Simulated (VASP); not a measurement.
# Ti (I4/mmm) in VASP: notebook

The runs below take Ti through electric field gradients, with PBEsol.

Everything below comes from runs of VASP 6.6.1. Logs are shortened: lines on timing, memory, paths and dates and some standing lists are left out, and cuts for length are marked.

### Step 1. The cell of the first run

The structure is tetragonal, space group I4/mmm (No. 139). The conventional cell has a = 3.315 Å, b = 3.315 Å, c = 3.282 Å, α = 90.00°, β = 90.00°, γ = 90.00°. Ti (site symmetry 4/mmm) has 14 Ti at 2.86 to 3.31 Å within 3.8 Å.

This isn't the form of Ti at room conditions, which is hcp.

### Step 2. Electric field gradients, PBEsol (equal xx and yy strain of +1 %)

Contents of INCAR:

```
PREC = Accurate
ENCUT = 400
EDIFF = 1E-8
ISMEAR = -1
SIGMA = 0.08
LREAL = False
LASPH = True
NELM = 120
ALGO = Normal
ISIF = 2
LWAVE = False
LCHARG = False
GGA = PS
LEFG = True
NBANDS = 12
GGA_COMPAT = False
```

Contents of KPOINTS:

```
regular mesh
0
Gamma
  17 17 17
```

Contents of POSCAR:

```
Ti
1.0
   -1.6574100000      1.6574100000      1.6410000000
    1.6574100000     -1.6574100000      1.6410000000
    1.6574100000      1.6574100000     -1.6410000000
Ti
1
Direct
    0.0000000000      0.0000000000      0.0000000000
```

Potentials or basis: VASP PAW PBE potentials, release 64 (Ti_sv).

On the command line:

```bash
$ cat potpaw_PBE.64/Ti_sv/POTCAR > POTCAR
$ mpirun -np 1 vasp_std > vasp.out
```

OUTCAR:

```text
PREC = Accurate
   ENCUT = 400
   EDIFF = 1E-8
   ISMEAR = -1
   LREAL = False
   LASPH = True
   NELM = 120
   ISIF = 2
   GGA = PS

 ion  position               nearest neighbor table
   1  0.000  0.000  0.000-

  LATTYP: Found a body centered tetragonal cell.
 ALAT       =     3.3148200000
 C/A-ratio  =     0.9900990099

  Lattice vectors:

 A1 = (  -1.6574100000,   1.6574100000,   1.6410000000)
 A2 = (   1.6574100000,  -1.6574100000,   1.6410000000)
 A3 = (   1.6574100000,   1.6574100000,  -1.6410000000)

Analysis of symmetry for initial positions (statically):
=====================================================================
 Subroutine PRICEL returns:
 Original cell was already a primitive cell.

 Routine SETGRP: Setting up the symmetry group for a
 body centered tetragonal supercell.

 Subroutine GETGRP returns: Found 16 space group operations
 (whereof 16 operations were pure point group operations)
 out of a pool of 16 trial point group operations.

The static configuration has the point symmetry D_4h.

Analysis of symmetry for dynamics (positions and initial velocities):
=====================================================================
 Subroutine PRICEL returns:
 Original cell was already a primitive cell.

 Routine SETGRP: Setting up the symmetry group for a
 body centered tetragonal supercell.

 Subroutine GETGRP returns: Found 16 space group operations
 (whereof 16 operations were pure point group operations)
 out of a pool of 16 trial point group operations.

The dynamic configuration has the point symmetry D_4h.

 Subroutine INISYM returns: Found 16 space group operations
 (whereof 16 operations are pure point group operations),
 and found     1 'primitive' translations

----------------------------------------------------------------------------------------

                                     Primitive cell

  volume of cell :      18.0314

  direct lattice vectors                    reciprocal lattice vectors
    -1.657410000  1.657410000  1.641000000     0.000000000  0.301675506  0.304692261
     1.657410000 -1.657410000  1.641000000     0.301675506  0.000000000  0.304692261
     1.657410000  1.657410000 -1.641000000     0.301675506  0.301675506  0.000000000

  length of vectors
     2.861275383  2.861275383  2.861275383     0.428772066  0.428772066  0.426633592

  position of ions in fractional coordinates (direct lattice)
     0.000000000  0.000000000  0.000000000

  ion indices of the primitive-cell ions
   primitive index   ion index
                 1           1

----------------------------------------------------------------------------------------

 KPOINTS: regular mesh

Automatic generation of k-mesh.
 Grid dimensions read from file:
 generate k-points for:   17   17   17

 Generating k-lattice:

  Cartesian coordinates                     Fractional coordinates (reciprocal lattice)
     0.000000000  0.017745618  0.017923074     0.058823529  0.000000000 -0.000000000
     0.017745618  0.000000000  0.017923074     0.000000000  0.058823529 -0.000000000
     0.017745618  0.017745618  0.000000000     0.000000000  0.000000000  0.058823529

  Length of vectors
     0.025221886  0.025221886  0.025096094

  Shift w.r.t. Gamma in fractional coordinates (k-lattice)
     0.000000000  0.000000000  0.000000000

 Subroutine IBZKPT returns following result:
 ===========================================

 Found    405 irreducible k-points:

 Following reciprocal coordinates:
            Coordinates               Weight
  0.000000  0.000000  0.000000      1.000000
  0.058824  0.000000 -0.000000      8.000000
  0.117647  0.000000 -0.000000      8.000000
  0.176471  0.000000  0.000000      8.000000
  0.235294  0.000000 -0.000000      8.000000
  0.294118  0.000000  0.000000      8.000000
[... 16 lines left out ...]
 -0.176471  0.058824 -0.000000     16.000000
 -0.117647  0.058824  0.000000     16.000000
 [... further k-points ...]
   k-points           NKPTS =    405   k-points in BZ     NKDIM =    405   number of bands    NBANDS=     12
   number of dos      NEDOS =    301   number of ions     NIONS =      1
   total plane-waves  NPLWV =   8000
   dimension x,y,z NGX =    20 NGY =   20 NGZ =   20
   dimension x,y,z NGXF=    40 NGYF=   40 NGZF=   40
   ions per type =               1
   NGX,Y,Z   is equivalent  to a cutoff of  11.62, 11.62, 11.62 a.u.
   NGXF,Y,Z  is equivalent  to a cutoff of  23.24, 23.24, 23.24 a.u.
 SYSTEM =  unknown system
   PREC   = accura    normal or accurate (medium, high low for compatibility)
   ISTART =      0    job   : 0-new  1-cont  2-samecut
   ICHARG =      2    charge: 1-file 2-atom 10-const
   ISPIN  =      1    spin polarized calculation?
   LNONCOLLINEAR =      F non collinear calculations
   LSORBIT =      F    spin-orbit coupling
   LASPH  =      T    aspherical Exc in radial PAW
   ENCUT  =  400.0 eV  29.40 Ry    5.42 a.u.   4.67  4.67  4.67*2*pi/ulx,y,z
   NELM   =    120;   NELMIN=  2; NELMDL= -5     # of ELM steps
   EDIFF  = 0.1E-07   stopping-criterion for ELM
   LREAL  =      F    real-space projection
   EDIFFG = 0.1E-06   stopping-criterion for IOM
   NSW    =      0    number of steps for IOM
   IBRION =     -1    ionic relax: 0-MD 1-quasi-New 2-CG
   NFREE  =      0    steps in history (QN), initial steepest desc. (CG)
   ISIF   =      2    stress and relaxation
   ISYM   =      2    0-nonsym 1-usesym 2-fastsym
   POTIM  = 0.5000    time-step for ionic-motion
   TEBEG  =    0.0;   TEEND  =   0.0 temperature during run
   PSTRESS=    0.0 pullay stress
   NELECT =      12.0000    total number of electrons
   NUPDOWN=      -1.0000    fix difference up-down
   EMIN   =  10.00;   EMAX   =-10.00  energy-range for DOS
   EFERMI =   0.00;   METHOD = LEGACY
   ISMEAR =    -1;   SIGMA  =   0.08  broadening in eV -4-tet -1-fermi 0-gaus
   EFERMI_NEDOS =   21; number of points for ismear=-14 and -15
   IALGO  =     38    algorithm
   IMIX   =      4    mixing-type and parameters
     AMIX     =   0.40;   BMIX     =  1.00
     AMIX_MAG =   1.60;   BMIX_MAG =  1.00
  volume/ion in A,a.u.               =      18.03       121.68
  Fermi-wavevector in a.u.,A,eV,Ry     =   1.429308  2.701000 27.795623  2.042921
  Thomas-Fermi vector in A             =   2.549275
   LORBIT       =      0    0 simple, 1 ext, 2 COOP (PROOUT), +10 PAW based schemes
   GGA     = PS    functional components
   LHFCALC =     F    Hartree Fock is set to
   AEXX    =    0.0000 exact exchange contribution
   IVDW    =     0    specifies the selected vdW correction
   LEPSILON=     F    determine dielectric tensor
   LRPA    =     F    only Hartree local field effects (RPA)
 non-spin polarized calculation
  energy-cutoff  :      400.00
  volume of cell :       18.03
 maximum number of plane-waves:       339
   NGX =  9   NGY =  9   NGZ =  9

 number of electron      11.9999991 magnetization

 Free energy of the ion-electron system (eV)
  ---------------------------------------------------
  ext. energy  EPLUGINS =         0.00000000
  ---------------------------------------------------
  free energy    TOTEN  =        -8.21209201 eV

  energy without entropy =       -8.16028052  energy(sigma->0) =       -8.18618627

 E-fermi :   7.5808     XC(G=0): -11.4548

 val. band max:        7.5798336980   @ k =  -0.3529   0.1765   0.0588
 cond. band min:       7.5813844086   @ k =  -0.3529   0.3529   0.0588
 fundamental gap:      0.0015507106
 Fermi energy:         7.5807588182

 k-point     1 :       0.0000    0.0000    0.0000
  band No.  band energies     occupation
      1     -48.7836      2.00000
      2     -24.7843      2.00000
      3     -24.7834      2.00000
      4     -24.7834      2.00000
      5       1.7355      2.00000
      6       8.4858      0.00002
      7       8.5533      0.00001
      8       8.5533      0.00001
      9      10.1822      0.00000
     10      10.2614      0.00000
     11      24.6762      0.00000
     12      24.6762      0.00000

 k-point     2 :       0.0588    0.0000   -0.0000
  band No.  band energies     occupation
      1     -48.7797      2.00000
      2     -24.8050      2.00000
      3     -24.7900      2.00000
      4     -24.7840      2.00000
      5       1.8503      2.00000
      6       8.4600      0.00003
      7       8.5389      0.00001
      8       8.6095      0.00001
      9      10.1587      0.00000
     10      10.2287      0.00000
     11      24.5356      0.00000
     12      24.7743      0.00000
[... 316 lines left out ...]
 k-point    24 :      -0.1176    0.0588    0.0000
  band No.  band energies     occupation
      1     -48.7727      2.00000
      2     -24.8463      2.00000
      3     -24.7974      2.00000
      4     -24.7887      2.00000
      5       2.0719      2.00000
      6       8.3957      0.00008
      7       8.4512      0.00004
      8       8.7927      0.00000
      9      10.0324      0.00000
     10      10.2599      0.00000
     11      24.1193      0.00000
     12      24.6214      0.00000

 [... further k-points ...]
[... 5 lines left out ...]
  --------------------------------------------------------------------------------------
  -------------------------------------------------------------------------------------
  Total       -1.0016055     -1.0016055     -1.0305572      0.0000000     -0.0000000      0.0000000
  in kB      -88.9977026    -88.9977026    -91.5702050      0.0000000     -0.0000000      0.0000000
  external PRESSURE =     -89.8552034 kB  Pullay stress =       0.0000000 kB

 VOLUME and BASIS-vectors are now :
 -----------------------------------------------------------------------------
  energy-cutoff  :      400.00
  volume of cell :       18.03
      direct lattice vectors                 reciprocal lattice vectors
    -1.657410000  1.657410000  1.641000000     0.000000000  0.301675506  0.304692261
     1.657410000 -1.657410000  1.641000000     0.301675506  0.000000000  0.304692261
     1.657410000  1.657410000 -1.641000000     0.301675506  0.301675506  0.000000000

 POSITION                                       TOTAL-FORCE (eV/Angst)
 -----------------------------------------------------------------------------------
      0.00000      0.00000      0.00000        -0.000000     -0.000000      0.000000
 -----------------------------------------------------------------------------------
    total drift:                                0.000000     -0.000000      0.000000

  FREE ENERGIE OF THE ION-ELECTRON SYSTEM (eV)
  ---------------------------------------------------
  free  energy   TOTEN  =        -8.2120920131 eV

  energy  without entropy=       -8.1602805205  energy(sigma->0) =       -8.18618627

 Electric field gradients (V/A^2)
---------------------------------------------------------------------
 ion       V_xx      V_yy      V_zz      V_xy      V_xz      V_yz
---------------------------------------------------------------------
   1      -0.018    -0.018     0.036    -0.002    -0.002    -0.002
---------------------------------------------------------------------

 Electric field gradients after diagonalization (V/A^2)
 (convention: |V_zz| > |V_xx| > |V_yy|)
----------------------------------------------------------------------
 ion       V_xx      V_yy      V_zz     asymmetry (V_yy - V_xx)/ V_zz
----------------------------------------------------------------------
   1      -0.020    -0.017     0.036       0.095
----------------------------------------------------------------------

           NMR quadrupolar parameters

 Cq : quadrupolar parameter    Cq=e*Q*V_zz/h
 eta: asymmetry parameters     (V_yy - V_xx)/ V_zz
 Q  : nuclear electric quadrupole moment in mb (millibarn)
----------------------------------------------------------------------
 ion       Cq(MHz)       eta       Q (mb)
----------------------------------------------------------------------
   1       0.000       0.095       1.000
----------------------------------------------------------------------
```

It took 68 s on 1 thread of Intel Xeon (Emerald Rapids), shared host; peak memory 0.17 GiB.

What came out:

* Free energy: -8.2121 eV
* Pressure: -9.0 GPa
* Band gap on the k mesh: zero (bands 6 and 7 overlap by 1.55 eV)
* Largest electric field gradient by atom: under 0.05 V/Å² on every atom

Caveat: the cell differs from its parent crystal (equal xx and yy strain of +1 %); the cell stands under tension; the PAW data sets were made with another functional, which shifts forces and pressure a little.

### Step 3. Electric field gradients, PBEsol (zz strain of -1 %)

Contents of INCAR:

```
PREC = Accurate
ENCUT = 400
EDIFF = 1E-8
ISMEAR = -1
SIGMA = 0.08
LREAL = F
LASPH = T
NELM = 120
ALGO = Normal
ISIF = 2
LWAVE = F
LCHARG = F
GGA = PS
LEFG = T
NBANDS = 12
GGA_COMPAT = F
```

KPOINTS is that of step 2.

Contents of POSCAR:

```
Ti
1.0
   -1.6410000000      1.6410000000      1.6245900000
    1.6410000000     -1.6410000000      1.6245900000
    1.6410000000      1.6410000000     -1.6245900000
Ti
1
Direct
    0.0000000000      0.0000000000      0.0000000000
```

Potentials or basis: VASP PAW PBE potentials, release 64 (Ti_sv).

On the command line:

```bash
$ cat potpaw_PBE.64/Ti_sv/POTCAR > POTCAR
$ mpirun -np 1 vasp_std > vasp.out
```

OUTCAR:

```text
PREC = Accurate
   ENCUT = 400
   EDIFF = 1E-8
   ISMEAR = -1
   LREAL = F
   LASPH = T
   NELM = 120
   ISIF = 2
   GGA = PS

 ion  position               nearest neighbor table
   1  0.000  0.000  0.000-

  LATTYP: Found a body centered tetragonal cell.
 ALAT       =     3.2820000000
 C/A-ratio  =     0.9900000000

  Lattice vectors:

 A1 = (  -1.6410000000,   1.6410000000,   1.6245900000)
 A2 = (   1.6410000000,  -1.6410000000,   1.6245900000)
 A3 = (   1.6410000000,   1.6410000000,  -1.6245900000)

Analysis of symmetry for initial positions (statically):
=====================================================================
 Subroutine PRICEL returns:
 Original cell was already a primitive cell.

 Routine SETGRP: Setting up the symmetry group for a
 body centered tetragonal supercell.

 Subroutine GETGRP returns: Found 16 space group operations
 (whereof 16 operations were pure point group operations)
 out of a pool of 16 trial point group operations.

The static configuration has the point symmetry D_4h.

Analysis of symmetry for dynamics (positions and initial velocities):
=====================================================================
 Subroutine PRICEL returns:
 Original cell was already a primitive cell.

 Routine SETGRP: Setting up the symmetry group for a
 body centered tetragonal supercell.

 Subroutine GETGRP returns: Found 16 space group operations
 (whereof 16 operations were pure point group operations)
 out of a pool of 16 trial point group operations.

The dynamic configuration has the point symmetry D_4h.

 Subroutine INISYM returns: Found 16 space group operations
 (whereof 16 operations are pure point group operations),
[... 153 lines left out ...]
      4     -24.3866      2.00000
      5       1.9721      2.00000
      6       8.8145      0.00002
      7       8.8855      0.00001
      8       8.8855      0.00001
      9      10.5754      0.00000
     10      10.6589      0.00000
     11      25.1901      0.00000
     12      25.1901      0.00000
[... 331 lines left out ...]
 k-point    24 :      -0.1176    0.0588   -0.0000
  band No.  band energies     occupation
      1     -48.4069      2.00000
      2     -24.4560      2.00000
      3     -24.4019      2.00000
      4     -24.3924      2.00000
      5       2.3195      2.00000
      6       8.7206      0.00006
      7       8.7787      0.00003
      8       9.1348      0.00000
      9      10.4179      0.00000
     10      10.6578      0.00000
     11      24.6691      0.00000
     12      25.1699      0.00000

 [... further k-points ...]
[... 5 lines left out ...]
  --------------------------------------------------------------------------------------
  -------------------------------------------------------------------------------------
  Total       -0.6915198     -0.6915198     -0.7187500      0.0000000      0.0000000      0.0000000
  in kB      -63.3132041    -63.3132041    -65.8063089      0.0000000      0.0000000      0.0000000
  external PRESSURE =     -64.1442390 kB  Pullay stress =       0.0000000 kB

 VOLUME and BASIS-vectors are now :
 -----------------------------------------------------------------------------
  energy-cutoff  :      400.00
  volume of cell :       17.50
      direct lattice vectors                 reciprocal lattice vectors
    -1.641000000  1.641000000  1.624590000     0.000000000  0.304692261  0.307769960
     1.641000000 -1.641000000  1.624590000     0.304692261  0.000000000  0.307769960
     1.641000000  1.641000000 -1.624590000     0.304692261  0.304692261  0.000000000

 POSITION                                       TOTAL-FORCE (eV/Angst)
 -----------------------------------------------------------------------------------
      0.00000      0.00000      0.00000         0.000000      0.000000     -0.000000
 -----------------------------------------------------------------------------------
    total drift:                                0.000000      0.000000      0.000000

  FREE ENERGIE OF THE ION-ELECTRON SYSTEM (eV)
  ---------------------------------------------------
  free  energy   TOTEN  =        -8.2350584934 eV

  energy  without entropy=       -8.1853936420  energy(sigma->0) =       -8.21022607

 Electric field gradients (V/A^2)
---------------------------------------------------------------------
 ion       V_xx      V_yy      V_zz      V_xy      V_xz      V_yz
---------------------------------------------------------------------
   1      -0.033    -0.033     0.067     0.003     0.003     0.003
---------------------------------------------------------------------

 Electric field gradients after diagonalization (V/A^2)
 (convention: |V_zz| > |V_xx| > |V_yy|)
----------------------------------------------------------------------
 ion       V_xx      V_yy      V_zz     asymmetry (V_yy - V_xx)/ V_zz
----------------------------------------------------------------------
   1      -0.037    -0.030     0.067       0.093
----------------------------------------------------------------------

           NMR quadrupolar parameters

 Cq : quadrupolar parameter    Cq=e*Q*V_zz/h
 eta: asymmetry parameters     (V_yy - V_xx)/ V_zz
 Q  : nuclear electric quadrupole moment in mb (millibarn)
----------------------------------------------------------------------
 ion       Cq(MHz)       eta       Q (mb)
----------------------------------------------------------------------
   1       0.000       0.093       1.000
----------------------------------------------------------------------
```

stdout:

```text
POSCAR found type information on POSCAR Ti
 POSCAR found :  1 types and       1 ions
 scaLAPACK will be used
 -----------------------------------------------------------------------------
|                                                                             |
|                                                                             |
|     You enforced a specific xc type in the INCAR file but a different       |
|     I HOPE YOU KNOW WHAT YOU ARE DOING!                                     |
|                                                                             |
 -----------------------------------------------------------------------------

 LDA part: xc-table for (Slater+PW92), standard interpolation
 POSCAR, INCAR and KPOINTS ok, starting setup
 FFT: planning ... GRIDC
 FFT: planning ... GRID_SOFT
 FFT: planning ... GRID
 WAVECAR not read
 entering main loop
ion   1
```

Run time: 46 s. Hardware: 1 thread of Intel Xeon 8481C, shared host; peak memory 0.16 GiB.

What came out:

```
Free energy                             : -8.2351 eV
Pressure                                : -6.4 GPa
Band gap on the k mesh                  : zero (bands 6 and 7 overlap by 1.59 eV)
Largest electric field gradient by atom : Ti +0.07 V/Å²
```

Stress tensor (GPa, compression positive):
```
-6.33  0.00  0.00
 0.00 -6.33  0.00
 0.00  0.00 -6.58
```

Caveat: the cell differs from its parent crystal (zz strain of -1 %); the cell stands under tension; without QUAD_EFG the Cq values of the log hold for a quadrupole moment of 1 mb, not for the nuclei; the PAW data sets were made with another functional, which shifts forces and pressure a little.

(Part 1 of 2 ends here.)
